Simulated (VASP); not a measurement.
A run of VASP 6.6.1:

The input INCAR:

```
SYSTEM = SnO
PREC     = Accurate       ! precision mode
ENCUT    = 520            ! plane-wave cutoff, eV
EDIFF    = 1E-6           ! SCF threshold, eV
ISMEAR   = 0              ! smearing method
SIGMA    = 0.05           ! smearing width, eV
LREAL    = .FALSE.        ! projectors in reciprocal space
LASPH    = .TRUE.         ! aspherical terms in the spheres
NELM     = 120            ! most SCF steps
ALGO     = Normal         ! electronic algorithm
ISIF     = 2              ! what is computed and relaxed
LWAVE    = .FALSE.        ! write WAVECAR
LCHARG   = .FALSE.        ! write CHGCAR
LDIPOL   = .TRUE.       
IDIPOL   = 3            
DIPOL    = 0.5 0.5 0.408
GGA      = PE             ! functional
IVDW     = 12             ! dispersion correction
NBANDS   = 50             ! bands
GGA_COMPAT= .FALSE.      
NELMDL   = -8
```

The input KPOINTS:

```
regular mesh
0
G
  7 7 1
  0 0 0
```

Contents of POSCAR:

```
SnO
1.0
    3.8201631401      0.0000000000      0.0000000000
    0.0000000000      3.8201631401      0.0000000000
    0.0000000000      0.0000000000     22.2260824966
Sn O
4 4
Direct
    0.7500000000      0.2500000000      0.2024648294
    0.2500000000      0.7500000000      0.3087309625
    0.2500000000      0.8750000000      0.5072311698
   -0.2500000000      1.3750000000      0.6134969501
    0.2500000000      0.2500000000      0.2555968919
    0.7500000000      0.7500000000      0.2555972886
   -0.2500000000      0.8750000000      0.5603660385
    0.2500000000      1.3750000000      0.5603664330
```

Potentials or basis: VASP PAW PBE potentials, release 64 (Sn_d, O).

Run with:

```sh
$ cat potpaw_PBE.64/Sn_d/POTCAR potpaw_PBE.64/O/POTCAR > POTCAR
$ mpirun -np 1 vasp_std > vasp.out
```

Hardware: 1 thread of Oxide Virtual Turin-like Processor, on a shared host.

**Question.** How long does it take, and how much memory?

**Answer.** Wall time 6.3 min on 1 thread of Oxide Virtual Turin-like Processor, with other jobs on the host, peak memory 0.42 GiB. Counts: scf iterations 26, k points 16.
